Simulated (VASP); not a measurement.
# SiRu (Pm-3m) in VASP: further runs

SiRu is run at these levels: PBE; tasks: single point.

Program: VASP 6.6.1. These are calculated values, not measurements. Logs are shortened: lines on timing, memory, paths and dates and some standing lists are left out, and cuts for length are marked.

## 1. The cell of the first run

The structure is cubic, space group Pm-3m (No. 221). Conventional cell: a = 2.937 Å, b = 2.937 Å, c = 2.937 Å, α = 90.00°, β = 90.00°, γ = 90.00°. Within 3.4 Å of Ru (site symmetry m-3m) lie 8 Si at 2.54 Å and 6 Ru at 2.94 Å. Si (site symmetry m-3m) has 8 Ru at 2.54 Å and 6 Si at 2.94 Å within 3.4 Å.

## 2. Single point, PBE

Contents of INCAR:

```
SYSTEM = SiRu
PREC = Accurate
ENCUT = 500
EDIFF = 1E-6
ISMEAR = -1
SIGMA = 0.05
LREAL = .FALSE.
LASPH = .TRUE.
NELM = 120
ALGO = Normal
ISIF = 2
LWAVE = .FALSE.
LCHARG = .FALSE.
GGA = PE
NBANDS = 16
GGA_COMPAT = .FALSE.
```

Contents of KPOINTS:

```
regular mesh
0
G
  9 9 9
  0 0 0
```

Contents of POSCAR:

```
SiRu
1.0
    2.9368455027      0.0000000000      0.0000000000
    0.0000000000      2.9368455027      0.0000000000
    0.0000000000      0.0000000000      2.9368455027
Ru Si
1 1
Direct
    0.0000000000      0.0000000000      0.0000000000
    0.5000000000      0.5000000000      0.5000000000
```

Potentials or basis: VASP PAW PBE potentials, release 64 (Ru_pv, Si).

Started as:

```bash
> cat potpaw_PBE.64/Ru_pv/POTCAR potpaw_PBE.64/Si/POTCAR > POTCAR
> mpirun -np 1 vasp_std > vasp.out
```

OUTCAR:

```text
SYSTEM = SiRu
   PREC = Accurate
   ENCUT = 500
   EDIFF = 1E-6
   ISMEAR = -1
   LREAL = .FALSE.
   LASPH = .TRUE.
   NELM = 120
   ISIF = 2
   GGA = PE

 ion  position               nearest neighbor table
   1  0.000  0.000  0.000-   2 2.54   2 2.54   2 2.54   2 2.54   2 2.54   2 2.54   2 2.54   2 2.54

   2  0.500  0.500  0.500-   1 2.54   1 2.54   1 2.54   1 2.54   1 2.54   1 2.54   1 2.54   1 2.54

  LATTYP: Found a simple cubic cell.
 ALAT       =     2.9368455027

  Lattice vectors:

 A1 = (   2.9368455027,   0.0000000000,   0.0000000000)
 A2 = (   0.0000000000,   2.9368455027,   0.0000000000)
 A3 = (   0.0000000000,   0.0000000000,   2.9368455027)

Analysis of symmetry for initial positions (statically):
=====================================================================
 Subroutine PRICEL returns:
 Original cell was already a primitive cell.

 Routine SETGRP: Setting up the symmetry group for a
 simple cubic supercell.

 Subroutine GETGRP returns: Found 48 space group operations
 (whereof 48 operations were pure point group operations)
 out of a pool of 48 trial point group operations.

The static configuration has the point symmetry O_h .

Analysis of symmetry for dynamics (positions and initial velocities):
=====================================================================
 Subroutine PRICEL returns:
 Original cell was already a primitive cell.

 Routine SETGRP: Setting up the symmetry group for a
 simple cubic supercell.

 Subroutine GETGRP returns: Found 48 space group operations
 (whereof 48 operations were pure point group operations)
 out of a pool of 48 trial point group operations.

The dynamic configuration has the point symmetry O_h .

 Subroutine INISYM returns: Found 48 space group operations
 (whereof 48 operations are pure point group operations),
 and found     1 'primitive' translations

----------------------------------------------------------------------------------------

                                     Primitive cell

  volume of cell :      25.3305

  direct lattice vectors                    reciprocal lattice vectors
     2.936845503  0.000000000  0.000000000     0.340501398  0.000000000  0.000000000
     0.000000000  2.936845503  0.000000000     0.000000000  0.340501398  0.000000000
     0.000000000  0.000000000  2.936845503     0.000000000  0.000000000  0.340501398

  length of vectors
     2.936845503  2.936845503  2.936845503     0.340501398  0.340501398  0.340501398

  position of ions in fractional coordinates (direct lattice)
     0.000000000  0.000000000  0.000000000
     0.500000000  0.500000000  0.500000000

[... 77 lines left out ...]
   LREAL  =      F    real-space projection
   EDIFFG = 0.1E-04   stopping-criterion for IOM
   NSW    =      0    number of steps for IOM
   IBRION =     -1    ionic relax: 0-MD 1-quasi-New 2-CG
   NFREE  =      0    steps in history (QN), initial steepest desc. (CG)
   ISIF   =      2    stress and relaxation
   ISYM   =      2    0-nonsym 1-usesym 2-fastsym
   POTIM  = 0.5000    time-step for ionic-motion
   TEBEG  =    0.0;   TEEND  =   0.0 temperature during run
   PSTRESS=    0.0 pullay stress
   NELECT =      18.0000    total number of electrons
   NUPDOWN=      -1.0000    fix difference up-down
   EMIN   =  10.00;   EMAX   =-10.00  energy-range for DOS
   EFERMI =   0.00;   METHOD = LEGACY
   ISMEAR =    -1;   SIGMA  =   0.05  broadening in eV -4-tet -1-fermi 0-gaus
   EFERMI_NEDOS =   21; number of points for ismear=-14 and -15
   IALGO  =     38    algorithm
   IMIX   =      4    mixing-type and parameters
     AMIX     =   0.40;   BMIX     =  1.00
     AMIX_MAG =   1.60;   BMIX_MAG =  1.00
  volume/ion in A,a.u.               =      12.67        85.47
  Fermi-wavevector in a.u.,A,eV,Ry     =   1.460891  2.760684 29.037599  2.134203
  Thomas-Fermi vector in A             =   2.577287
   LORBIT       =      0    0 simple, 1 ext, 2 COOP (PROOUT), +10 PAW based schemes
   GGA     = PE    functional components
   LHFCALC =     F    Hartree Fock is set to
   AEXX    =    0.0000 exact exchange contribution
   IVDW    =     0    specifies the selected vdW correction
   LEPSILON=     F    determine dielectric tensor
   LRPA    =     F    only Hartree local field effects (RPA)
 non-spin polarized calculation
  energy-cutoff  :      500.00
  volume of cell :       25.33
 maximum number of plane-waves:       656
 NGX is ok and might be reduce to    24
   NGX = 11   NGY = 11   NGZ = 11

 number of electron      18.0000001 magnetization

 Free energy of the ion-electron system (eV)
  ---------------------------------------------------
  ext. energy  EPLUGINS =         0.00000000
  ---------------------------------------------------
  free energy    TOTEN  =       -15.90354023 eV

  energy without entropy =      -15.90041925  energy(sigma->0) =      -15.90197974

 E-fermi :  13.1470     XC(G=0): -13.1351

 val. band max:       13.1098662370   @ k =   0.4444   0.4444   0.3333
 cond. band min:      13.2944278421   @ k =   0.4444   0.4444   0.4444
 fundamental gap:      0.1845616051
 Fermi energy:        13.1469816633

 k-point     1 :       0.0000    0.0000    0.0000
  band No.  band energies     occupation
      1     -29.7605      2.00000
      2     -29.7605      2.00000
      3     -29.7605      2.00000
      4       0.0495      2.00000
      5       8.0987      2.00000
      6       8.0987      2.00000
[... 433 lines left out ...]
      3     -29.7495      2.00000
      4       3.8427      2.00000
      5       7.1167      2.00000
      6       8.3544      2.00000
[... 8 lines left out ...]
     15      24.1006      0.00000
     16      24.7894      0.00000

 [... further k-points ...]

------------------------ aborting loop because EDIFF is reached ----------------------------------------

  FORCE on cell =-STRESS in cart. coord.  units (eV):
  Direction    XX          YY          ZZ          XY          YZ          ZX
  --------------------------------------------------------------------------------------
  -------------------------------------------------------------------------------------
  Total       -0.0029337     -0.0029337     -0.0029337     -0.0000000     -0.0000000      0.0000000
  in kB       -0.1855617     -0.1855617     -0.1855617     -0.0000000     -0.0000000      0.0000000
  external PRESSURE =      -0.1855617 kB  Pullay stress =       0.0000000 kB

 VOLUME and BASIS-vectors are now :
 -----------------------------------------------------------------------------
  energy-cutoff  :      500.00
  volume of cell :       25.33
      direct lattice vectors                 reciprocal lattice vectors
     2.936845503  0.000000000  0.000000000     0.340501398  0.000000000  0.000000000
     0.000000000  2.936845503  0.000000000     0.000000000  0.340501398  0.000000000
     0.000000000  0.000000000  2.936845503     0.000000000  0.000000000  0.340501398

 POSITION                                       TOTAL-FORCE (eV/Angst)
 -----------------------------------------------------------------------------------
      0.00000      0.00000      0.00000         0.000000      0.000000      0.000000
      1.46842      1.46842      1.46842         0.000000      0.000000      0.000000
 -----------------------------------------------------------------------------------
    total drift:                                0.000000      0.000000      0.000000

  FREE ENERGIE OF THE ION-ELECTRON SYSTEM (eV)
  ---------------------------------------------------
  free  energy   TOTEN  =       -15.9035402323 eV

  energy  without entropy=      -15.9004192541  energy(sigma->0) =      -15.90197974
```

OSZICAR:

```text
N       E                     dE             d eps       ncg     rms          rms(c)
DAV:   1     0.121599747608E+03    0.12160E+03   -0.98367E+03  1120   0.108E+03
DAV:   2    -0.146145238926E+02   -0.13621E+03   -0.13164E+03  1344   0.305E+02
DAV:   3    -0.166090344685E+02   -0.19945E+01   -0.19876E+01  1344   0.382E+01
DAV:   4    -0.166184914886E+02   -0.94570E-02   -0.94547E-02  1464   0.287E+00
DAV:   5    -0.166186068625E+02   -0.11537E-03   -0.11536E-03  1360   0.265E-01    0.161E+01
DAV:   6    -0.160383699537E+02    0.58024E+00   -0.29066E+00  1256   0.180E+01    0.400E+00
DAV:   7    -0.159250927335E+02    0.11328E+00   -0.44542E-01  1184   0.640E+00    0.372E+00
DAV:   8    -0.159036259606E+02    0.21467E-01   -0.52891E-02  1256   0.201E+00    0.337E-01
DAV:   9    -0.159035523260E+02    0.73635E-04   -0.66919E-04  1424   0.230E-01    0.242E-01
DAV:  10    -0.159035502250E+02    0.21010E-05   -0.20363E-04  1200   0.158E-01    0.175E-02
DAV:  11    -0.159035409112E+02    0.93138E-05   -0.18167E-05  1272   0.484E-02    0.995E-03
DAV:  12    -0.159035402323E+02    0.67888E-06   -0.21064E-07   960   0.454E-03
   1 F= -.15903540E+02 E0= -.15901980E+02  d E =-.312098E-02
```

Run time: 22 s. Hardware: 1 thread of Intel Xeon 8259CL, shared host; peak memory 0.14 GiB.

Results:

```
Free energy            : -15.9035 eV
Pressure               : 0.0 GPa
Band gap on the k mesh : zero (band 9 reaches 13.29 eV, above the bottom of band 10 at 12.99 eV)
```

## 3. Single point, PBE

This run uses another cell than the first one, of 11.66 Å³/atom, 0.920 times its volume.

Contents of INCAR:

```
SYSTEM = SiRu
  PREC = Accurate
  ENCUT = 500
  EDIFF = 1E-6
  ISMEAR = -1
  SIGMA = 0.05
  LREAL = .False.
  LASPH = .True.
  NELM = 120
  ALGO = Normal
  ISIF = 2
  LWAVE = .False.
  LCHARG = .False.
  GGA = PE
  NBANDS = 16
  GGA_COMPAT = .False.
```

Contents of KPOINTS:

```
regular mesh
0
Gamma
  9 9 9
  0 0 0
```

Contents of POSCAR:

```
SiRu
1.0
    2.8565946303      0.0000000000      0.0000000000
    0.0000000000      2.8565946303      0.0000000000
    0.0000000000      0.0000000000      2.8565946303
Ru Si
1 1
Direct
    0.0000000000      0.0000000000      0.0000000000
    0.5000000000      0.5000000000      0.5000000000
```

Potentials or basis: VASP PAW PBE potentials, release 64 (Ru_pv, Si).

Started as:

```bash
> cat potpaw_PBE.64/Ru_pv/POTCAR potpaw_PBE.64/Si/POTCAR > POTCAR
> mpirun -np 1 vasp_std > vasp.out
```

OUTCAR:

```text
SYSTEM = SiRu
   PREC = Accurate
   ENCUT = 500
   EDIFF = 1E-6
   ISMEAR = -1
   LREAL = .False.
   LASPH = .True.
   NELM = 120
   ISIF = 2
   GGA = PE

 ion  position               nearest neighbor table
   1  0.000  0.000  0.000-   2 2.47   2 2.47   2 2.47   2 2.47   2 2.47   2 2.47   2 2.47   2 2.47

   2  0.500  0.500  0.500-   1 2.47   1 2.47   1 2.47   1 2.47   1 2.47   1 2.47   1 2.47   1 2.47

  LATTYP: Found a simple cubic cell.
 ALAT       =     2.8565946303

[... 644 lines left out ...]

------------------------ aborting loop because EDIFF is reached ----------------------------------------

  FORCE on cell =-STRESS in cart. coord.  units (eV):
  Direction    XX          YY          ZZ          XY          YZ          ZX
  --------------------------------------------------------------------------------------
  -------------------------------------------------------------------------------------
  Total        3.7638939      3.7638939      3.7638939     -0.0000000     -0.0000000     -0.0000000
  in kB      258.7033860    258.7033860    258.7033860     -0.0000000     -0.0000000     -0.0000000
  external PRESSURE =     258.7033860 kB  Pullay stress =       0.0000000 kB

 VOLUME and BASIS-vectors are now :
 -----------------------------------------------------------------------------
  energy-cutoff  :      500.00
  volume of cell :       23.31
      direct lattice vectors                 reciprocal lattice vectors
     2.856594630  0.000000000  0.000000000     0.350067171  0.000000000  0.000000000
     0.000000000  2.856594630  0.000000000     0.000000000  0.350067171  0.000000000
     0.000000000  0.000000000  2.856594630     0.000000000  0.000000000  0.350067171

 POSITION                                       TOTAL-FORCE (eV/Angst)
 -----------------------------------------------------------------------------------
      0.00000      0.00000      0.00000         0.000000      0.000000      0.000000
      1.42830      1.42830      1.42830         0.000000      0.000000      0.000000
 -----------------------------------------------------------------------------------
    total drift:                                0.000000      0.000000      0.000000

  FREE ENERGIE OF THE ION-ELECTRON SYSTEM (eV)
  ---------------------------------------------------
  free  energy   TOTEN  =       -15.7514125182 eV

  energy  without entropy=      -15.7477547191  energy(sigma->0) =      -15.74958362
```

Run time: 4.7 s. Hardware: 1 thread of Intel Xeon 6975P-C (Granite Rapids), shared host; peak memory 0.14 GiB.

Results:

```yaml
Free_energy: -15.7514 eV
Pressure: 25.9 GPa
Band_gap_on_the_k_mesh: zero (band 9 reaches 14.80 eV, above the bottom of band 10 at 14.55 eV)
```

Levels at points of the mesh, in eV from the Fermi level:
| k point | band 6 | band 7 | band 8 | band 9 | band 10 | band 11 | band 12 | band 13 |
| --- | --- | --- | --- | --- | --- | --- | --- | --- |
| (0.00, 0.00, 0.00) | -5.73 | -1.08 | -1.08 | -1.08 | 2.69 | 2.69 | 2.69 | 9.55 |

## 4. Single point, PBE

This run uses another cell than the first one, of 11.90 Å³/atom, 0.940 times its volume.

Contents of INCAR:

```
SYSTEM = SiRu
PREC = Accurate
ENCUT = 500
EDIFF = 1E-6
ISMEAR = -1
SIGMA = 0.05
LREAL = .FALSE.
LASPH = .TRUE.
NELM = 120
ALGO = Normal
ISIF = 2
LWAVE = .FALSE.
LCHARG = .FALSE.
GGA = PE
NBANDS = 16
GGA_COMPAT = .FALSE.
```

Contents of KPOINTS:

```
regular mesh
0
G
  9 9 9
  0 0 0
```

Contents of POSCAR:

```
SiRu
1.0
    2.8767121567      0.0000000000      0.0000000000
    0.0000000000      2.8767121567      0.0000000000
    0.0000000000      0.0000000000      2.8767121567
Ru Si
1 1
Direct
    0.0000000000      0.0000000000      0.0000000000
    0.5000000000      0.5000000000      0.5000000000
```

Started as:

```bash
> cat potpaw_PBE.64/Ru_pv/POTCAR potpaw_PBE.64/Si/POTCAR > POTCAR
> mpirun -np 1 vasp_std > vasp.out
```

Wall time 5.2 s (1 thread of Intel Xeon 6975P-C (Granite Rapids), shared host); peak memory 0.13 GiB.

Results (log left out):

- Free energy: -15.8200 eV
- Pressure: 18.5 GPa
- Band gap on the k mesh: zero (band 9 reaches 14.40 eV, above the bottom of band 10 at 14.11 eV)

Levels at points of the mesh, in eV from the Fermi level:
```csv
k point,band 6,band 7,band 8,band 9,band 10,band 11,band 12,band 13
"(0.00, 0.00, 0.00)",-5.54,-1.04,-1.04,-1.04,2.66,2.66,2.66,9.50
```

## 5. Overview

```csv
cell,gap on the mesh (eV),pressure (GPa)
"a = 2.937 Å, 2 atoms",none,0.0
"a = 2.857 Å, 2 atoms",none,25.9
"a = 2.877 Å, 2 atoms",none,18.5
```

Alike in all rows: task single point; level PBE; potentials or basis VASP PAW PBE potentials, release 64 (Ru_pv, Si); no spin polarisation; k mesh 9 × 9 × 9; cutoff (eV) 500; smearing fermi-dirac 0.05 eV.

Total energies depend on the potentials used, so only differences within one code and one set of settings carry meaning.
